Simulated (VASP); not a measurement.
# ZrH2Br (P6_3mc) in VASP: single point with PBE

Aim: the single point of ZrH2Br with PBE.

Everything below comes from runs of VASP 6.6.1. Logs are shortened: lines on timing, memory, paths and dates and some standing lists are left out, and cuts for length are marked.

## Step 1: The cell of the first run

The structure is hexagonal, space group P6_3mc (No. 186). Conventional cell: a = 3.507 Å, b = 3.507 Å, c = 9.930 Å, α = 90.00°, β = 90.00°, γ = 120.00°. Within 2.7 Å of Zr (site symmetry 3m) lie 6 H at 2.03 to 2.11 Å. H (site symmetry 3m) has 3 H at 2.10 Å and 3 Zr at 2.11 Å and 1 Br at 2.75 Å within 2.8 Å. Within 2.7 Å of H (site symmetry 3m) lie 3 Zr at 2.03 Å and 3 H at 2.10 Å. Br (site symmetry 3m) has 10 H at 2.75 to 3.44 Å and 4 Zr at 2.81 to 2.95 Å and 6 Br at 3.51 Å within 3.6 Å.

## Step 2: Single point, PBE

POSCAR reads:

```
ZrH2Br
1.0
    3.5071477873      0.0000000000      0.0000000000
   -1.7535738937      3.0372790786      0.0000000000
    0.0000000000      0.0000000000      9.9298843175
Zr H Br
2 4 2
Direct
    0.6666666667      0.3333333333      0.7234441944
    0.3333333333      0.6666666667      0.2234441944
    0.6666666667      0.3333333333      0.2839927259
    0.0000000000      0.0000000000      0.7267687250
    0.0000000000      0.0000000000      0.2267687250
    0.3333333333      0.6666666667      0.7839927259
    0.6666666667      0.3333333333      0.0068543648
    0.3333333333      0.6666666667      0.5068543648
```

INCAR.step1 reads:

```
ALGO     = Normal         # electronic algorithm
EDIFF    = 1E-7           # SCF threshold, eV
ENCUT    = 520            # plane-wave cutoff, eV
GGA      = PE             # functional
ISIF     = 2              # what is computed and relaxed
ISMEAR   = 0              # smearing method
LASPH    = T              # aspherical terms in the spheres
LCHARG   = T              # write CHGCAR
LMAXMIX  = 4              # l up to which the mixer works
LREAL    = F              # projectors in reciprocal space
LWAVE    = F              # write WAVECAR
NBANDS   = 31             # bands
NELM     = 80             # most SCF steps
PREC     = Accurate       # precision mode
SIGMA    = 0.1            # smearing width, eV
```

KPOINTS.step1 reads:

```
k-points
0
Gamma
  12 12 4
```

INCAR.step2 reads:

```
ALGO     = Normal         # electronic algorithm
EDIFF    = 1E-7           # SCF threshold, eV
ENCUT    = 520            # plane-wave cutoff, eV
GGA      = PE             # functional
ICHARG   = 11             # starting density
ISIF     = 2              # what is computed and relaxed
ISMEAR   = -5             # smearing method
LASPH    = T              # aspherical terms in the spheres
LCHARG   = F              # write CHGCAR
LMAXMIX  = 4              # l up to which the mixer works
LORBIT   = 11             # projections on sites
LREAL    = F              # projectors in reciprocal space
LWAVE    = F              # write WAVECAR
NBANDS   = 31             # bands
NEDOS    = 2001           # points of the DOS
NELM     = 80             # most SCF steps
PREC     = Accurate       # precision mode
SIGMA    = 0.1            # smearing width, eV
```

KPOINTS.step2 reads:

```
k-points
0
Gamma
  18 18 6
```

Potentials or basis: VASP PAW PBE potentials, release 64 (Zr_sv, H, Br).

Launch:

```bash
$ cat potpaw_PBE.64/Zr_sv/POTCAR potpaw_PBE.64/H/POTCAR potpaw_PBE.64/Br/POTCAR > POTCAR
$ cp INCAR.step1 INCAR
$ cp KPOINTS.step1 KPOINTS
$ mpirun -np 1 vasp_std > vasp.out
$ cp INCAR.step2 INCAR
$ cp KPOINTS.step2 KPOINTS
$ mpirun -np 1 vasp_std > vasp.out
```

OUTCAR:

```text
EDIFF = 1E-7
   ENCUT = 520
   GGA = PE
   ICHARG = 11
   ISIF = 2
   ISMEAR = -5
   LASPH = T
   LORBIT = 11
   LREAL = F
   NELM = 80
   PREC = Accurate

 ion  position               nearest neighbor table
   1  0.667  0.333  0.723-   4 2.03   4 2.03   4 2.03   6 2.11   6 2.11   6 2.11   7 2.81   8 2.95
                             8 2.95   8 2.95
   2  0.333  0.667  0.223-   5 2.03   5 2.03   5 2.03   3 2.11   3 2.11   3 2.11   8 2.81   7 2.95
                             7 2.95   7 2.95
   3  0.667  0.333  0.284-   2 2.11   2 2.11   2 2.11
   4  0.000  0.000  0.727-   1 2.03   1 2.03   1 2.03
   5  0.000  0.000  0.227-   2 2.03   2 2.03   2 2.03
   6  0.333  0.667  0.784-   1 2.11   1 2.11   1 2.11
   7  0.667  0.333  0.007-   1 2.81   2 2.95   2 2.95   2 2.95
   8  0.333  0.667  0.507-   2 2.81   1 2.95   1 2.95   1 2.95

  LATTYP: Found a hexagonal cell.
 ALAT       =     3.5071477873
 C/A-ratio  =     2.8313275972

  Lattice vectors:

 A1 = (   3.5071477873,   0.0000000000,   0.0000000000)
 A2 = (  -1.7535738937,   3.0372790786,   0.0000000000)
 A3 = (   0.0000000000,   0.0000000000,   9.9298843175)

Analysis of symmetry for initial positions (statically):
=====================================================================
 Subroutine PRICEL returns:
 Original cell was already a primitive cell.

 Routine SETGRP: Setting up the symmetry group for a
 hexagonal supercell.

 Subroutine GETGRP returns: Found 12 space group operations
 (whereof  6 operations were pure point group operations)
 out of a pool of 24 trial point group operations.

The static configuration has the point symmetry C_3v.
 The point group associated with its full space group is C_6v.

Analysis of symmetry for dynamics (positions and initial velocities):
=====================================================================
 Subroutine PRICEL returns:
 Original cell was already a primitive cell.

 Routine SETGRP: Setting up the symmetry group for a
 hexagonal supercell.

 Subroutine GETGRP returns: Found 12 space group operations
 (whereof  6 operations were pure point group operations)
 out of a pool of 24 trial point group operations.

The dynamic configuration has the point symmetry C_3v.
 The point group associated with its full space group is C_6v.

 Subroutine INISYM returns: Found 12 space group operations
 (whereof  6 operations are pure point group operations),
 and found     1 'primitive' translations

----------------------------------------------------------------------------------------

                                     Primitive cell

  volume of cell :     105.7750

  direct lattice vectors                    reciprocal lattice vectors
     3.507147787  0.000000000  0.000000000     0.285131982  0.164621027  0.000000000
    -1.753573894  3.037279079  0.000000000     0.000000000  0.329242053  0.000000000
     0.000000000  0.000000000  9.929884317     0.000000000  0.000000000  0.100706108

  length of vectors
     3.507147787  3.507147787  9.929884317     0.329242053  0.329242053  0.100706108

  position of ions in fractional coordinates (direct lattice)
     0.666666667  0.333333333  0.723444194
     0.333333333  0.666666667  0.223444194
     0.666666667  0.333333333  0.283992726
     0.000000000  0.000000000  0.726768725
     0.000000000  0.000000000  0.226768725
     0.333333333  0.666666667  0.783992726
     0.666666667  0.333333333  0.006854365
     0.333333333  0.666666667  0.506854365

  ion indices of the primitive-cell ions
   primitive index   ion index
                 1           1
                 2           2
                 3           3
                 4           4
                 5           5
                 6           6
                 7           7
                 8           8

----------------------------------------------------------------------------------------

 KPOINTS: k-points

Automatic generation of k-mesh.
 Grid dimensions read from file:
 generate k-points for:   18   18    6

 Generating k-lattice:

  Cartesian coordinates                     Fractional coordinates (reciprocal lattice)
     0.015840666  0.009145613  0.000000000     0.055555556  0.000000000  0.000000000
     0.000000000  0.018291225  0.000000000     0.000000000  0.055555556  0.000000000
     0.000000000  0.000000000  0.016784351     0.000000000  0.000000000  0.166666667

  Length of vectors
     0.018291225  0.018291225  0.016784351

  Shift w.r.t. Gamma in fractional coordinates (k-lattice)
     0.000000000  0.000000000  0.000000000

 TETIRR: Found   1977 inequivalent tetrahedra from    11664

 Subroutine IBZKPT returns following result:
 ===========================================

 Found    148 irreducible k-points:

 Following reciprocal coordinates:
            Coordinates               Weight
  0.000000  0.000000  0.000000      1.000000
  0.055556  0.000000  0.000000      6.000000
  0.111111  0.000000  0.000000      6.000000
  0.166667  0.000000  0.000000      6.000000
  0.222222  0.000000  0.000000      6.000000
  0.277778  0.000000  0.000000      6.000000
[... 16 lines left out ...]
  0.333333  0.111111  0.000000     12.000000
  0.388889  0.111111  0.000000     12.000000
 [... further k-points ...]
   k-points           NKPTS =    148   k-points in BZ     NKDIM =    148   number of bands    NBANDS=     31
   number of dos      NEDOS =   2001   number of ions     NIONS =      8
   total plane-waves  NPLWV =  62720
   dimension x,y,z NGX =    28 NGY =   28 NGZ =   80
   dimension x,y,z NGXF=    56 NGYF=   56 NGZF=  160
   ions per type =               2   4   2
   NGX,Y,Z   is equivalent  to a cutoff of  13.27, 13.27, 13.39 a.u.
   NGXF,Y,Z  is equivalent  to a cutoff of  26.55, 26.55, 26.79 a.u.
 SYSTEM =  unknown system
   PREC   = accura    normal or accurate (medium, high low for compatibility)
   ISTART =      0    job   : 0-new  1-cont  2-samecut
   ICHARG =     11    charge: 1-file 2-atom 10-const
   ISPIN  =      1    spin polarized calculation?
   LNONCOLLINEAR =      F non collinear calculations
   LSORBIT =      F    spin-orbit coupling
   LASPH  =      T    aspherical Exc in radial PAW
   ENCUT  =  520.0 eV  38.22 Ry    6.18 a.u.   6.52  6.52 18.46*2*pi/ulx,y,z
   NELM   =     80;   NELMIN=  2; NELMDL=  0     # of ELM steps
   EDIFF  = 0.1E-06   stopping-criterion for ELM
   LREAL  =      F    real-space projection
   EDIFFG = 0.1E-05   stopping-criterion for IOM
   NSW    =      0    number of steps for IOM
   IBRION =     -1    ionic relax: 0-MD 1-quasi-New 2-CG
   NFREE  =      0    steps in history (QN), initial steepest desc. (CG)
   ISIF   =      2    stress and relaxation
   ISYM   =      2    0-nonsym 1-usesym 2-fastsym
   POTIM  = 0.5000    time-step for ionic-motion
   TEBEG  =    0.0;   TEEND  =   0.0 temperature during run
   PSTRESS=    0.0 pullay stress
   NELECT =      42.0000    total number of electrons
   NUPDOWN=      -1.0000    fix difference up-down
   EMIN   =  10.00;   EMAX   =-10.00  energy-range for DOS
   EFERMI =   0.00;   METHOD = LEGACY
   ISMEAR =    -5;   SIGMA  =   0.10  broadening in eV -4-tet -1-fermi 0-gaus
   EFERMI_NEDOS =   21; number of points for ismear=-14 and -15
   IALGO  =     38    algorithm
   IMIX   =      4    mixing-type and parameters
     AMIX     =   0.40;   BMIX     =  1.00
     AMIX_MAG =   1.60;   BMIX_MAG =  1.00
  volume/ion in A,a.u.               =      13.22        89.23
  Fermi-wavevector in a.u.,A,eV,Ry     =   1.203271  2.273853 19.699361  1.447862
  Thomas-Fermi vector in A             =   2.339030
   LORBIT       =     11    0 simple, 1 ext, 2 COOP (PROOUT), +10 PAW based schemes
   GGA     = PE    functional components
   LHFCALC =     F    Hartree Fock is set to
   AEXX    =    0.0000 exact exchange contribution
   IVDW    =     0    specifies the selected vdW correction
   LEPSILON=     F    determine dielectric tensor
   LRPA    =     F    only Hartree local field effects (RPA)
 non-spin polarized calculation
 Fermi weights with tetrahedron method with Bloechl corrections
  energy-cutoff  :      520.00
  volume of cell :      105.77
 maximum number of plane-waves:      2905
 NGX is ok and might be reduce to    28

 number of electron      41.9999996 magnetization

 Free energy of the ion-electron system (eV)
  ---------------------------------------------------
  ext. energy  EPLUGINS =         0.00000000
  ---------------------------------------------------
  free energy    TOTEN  =       -38.32735670 eV

  energy without entropy =      -38.32735670  energy(sigma->0) =      -38.32735670

 E-fermi :   7.1676     XC(G=0): -10.3129

 val. band max:        7.2017671404   @ k =   0.3333   0.2222   0.5000
 cond. band min:       7.0977600824   @ k =   0.3333   0.2778   0.5000
 fundamental gap:     -0.1040070580
 Fermi energy:         7.1675759723

 k-point     1 :       0.0000    0.0000    0.0000
  band No.  band energies     occupation
      1     -43.0738      2.00000
      2     -43.0737      2.00000
      3     -21.2821      2.00000
      4     -21.2617      2.00000
      5     -20.8784      2.00000
      6     -20.8784      2.00000
[... 23 lines left out ...]
     30       8.9745      0.00000
     31      11.0053      0.00000

 k-point     2 :       0.0556    0.0000    0.0000
  band No.  band energies     occupation
      1     -43.0727      2.00000
      2     -43.0726      2.00000
      3     -21.2801      2.00000
      4     -21.2600      2.00000
      5     -20.8911      2.00000
      6     -20.8907      2.00000
[... 23 lines left out ...]
     30       9.1387      0.00000
     31      11.2110      0.00000

 k-point     3 :       0.1111    0.0000    0.0000
  band No.  band energies     occupation
      1     -43.0697      2.00000
      2     -43.0695      2.00000
      3     -21.2745      2.00000
      4     -21.2553      2.00000
      5     -20.9273      2.00000
      6     -20.9270      2.00000
[... 703 lines left out ...]
     30      11.9642      0.00000
     31      12.3667      0.00000

 k-point    24 :       0.3889    0.1111    0.0000
  band No.  band energies     occupation
      1     -43.0383      2.00000
      2     -43.0383      2.00000
      3     -21.2545      2.00000
      4     -21.2540      2.00000
      5     -21.2152      2.00000
      6     -21.2090      2.00000
[... 23 lines left out ...]
     30      11.7351      0.00000
     31      12.1445      0.00000

 [... further k-points ...]

------------------------ aborting loop because EDIFF is reached ----------------------------------------

  FORCE on cell =-STRESS in cart. coord.  units (eV):
  Direction    XX          YY          ZZ          XY          YZ          ZX
  --------------------------------------------------------------------------------------
  -------------------------------------------------------------------------------------
  Total        0.0010067      0.0010067     -0.0767956     -0.0000000      0.0000000      0.0000000
  in kB        0.0152486      0.0152486     -1.1632261     -0.0000000      0.0000000      0.0000000
  external PRESSURE =      -0.3775763 kB  Pullay stress =       0.0000000 kB

 VOLUME and BASIS-vectors are now :
 -----------------------------------------------------------------------------
  energy-cutoff  :      520.00
  volume of cell :      105.77
      direct lattice vectors                 reciprocal lattice vectors
     3.507147787  0.000000000  0.000000000     0.285131982  0.164621027  0.000000000
    -1.753573894  3.037279079  0.000000000     0.000000000  0.329242053  0.000000000
     0.000000000  0.000000000  9.929884317     0.000000000  0.000000000  0.100706108

 POSITION                                       TOTAL-FORCE (eV/Angst)
 -----------------------------------------------------------------------------------
      1.75357      1.01243      7.18372         0.000000      0.000000     -0.002002
     -0.00000      2.02485      2.21878        -0.000000     -0.000000     -0.002002
      1.75357      1.01243      2.82001        -0.000000      0.000000      0.013572
      0.00000      0.00000      7.21673        -0.000000      0.000000      0.000831
      0.00000      0.00000      2.25179        -0.000000      0.000000      0.000831
     -0.00000      2.02485      7.78496        -0.000000      0.000000      0.013572
      1.75357      1.01243      0.06806        -0.000000      0.000000     -0.012401
     -0.00000      2.02485      5.03301        -0.000000      0.000000     -0.012401
 -----------------------------------------------------------------------------------
    total drift:                               -0.000000      0.000000      0.005865

  FREE ENERGIE OF THE ION-ELECTRON SYSTEM (eV)
  ---------------------------------------------------
  free  energy   TOTEN  =       -38.3273567038 eV

  energy  without entropy=      -38.3273567038  energy(sigma->0) =      -38.32735670

 total charge

# of ion       s       p       d       tot
------------------------------------------
    1        2.125   5.980   1.612   9.717
    2        2.125   5.980   1.612   9.717
    3        0.545   0.011   0.000   0.555
    4        0.573   0.013   0.000   0.587
    5        0.573   0.013   0.000   0.587
    6        0.545   0.011   0.000   0.555
    7        1.614   3.237   0.038   4.888
    8        1.614   3.237   0.038   4.888
--------------------------------------------------
tot          9.715  18.481   3.299  31.494
```

Wall time 6.2 min (1 thread of Intel Xeon Platinum 8488C (Sapphire Rapids), shared host); peak memory 0.55 GiB.

What came out:

- Valence electrons inside the program's atomic spheres: Zr 9.72; H 0.56, 0.59 (each value once); Br 4.89

Levels at points of the mesh, in eV from the Fermi level:
| k point | band 18 | band 19 | band 20 | band 21 | band 22 | band 23 | band 24 | band 25 |
| --- | --- | --- | --- | --- | --- | --- | --- | --- |
| (0.00, 0.00, 0.00) | -3.30 | -1.20 | -0.95 | -0.59 | -0.59 | -0.45 | -0.45 | 1.09 |
| (0.50, 0.00, 0.00) | -4.33 | -4.33 | -4.03 | -0.23 | 0.12 | 0.60 | 1.82 | 2.27 |
| (0.00, 0.00, 0.50) | -3.39 | -1.07 | -1.07 | -0.53 | -0.53 | -0.53 | -0.53 | 1.22 |
| (0.50, 0.00, 0.50) | -4.56 | -4.19 | -4.19 | 0.35 | 0.35 | 1.17 | 1.17 | 1.72 |
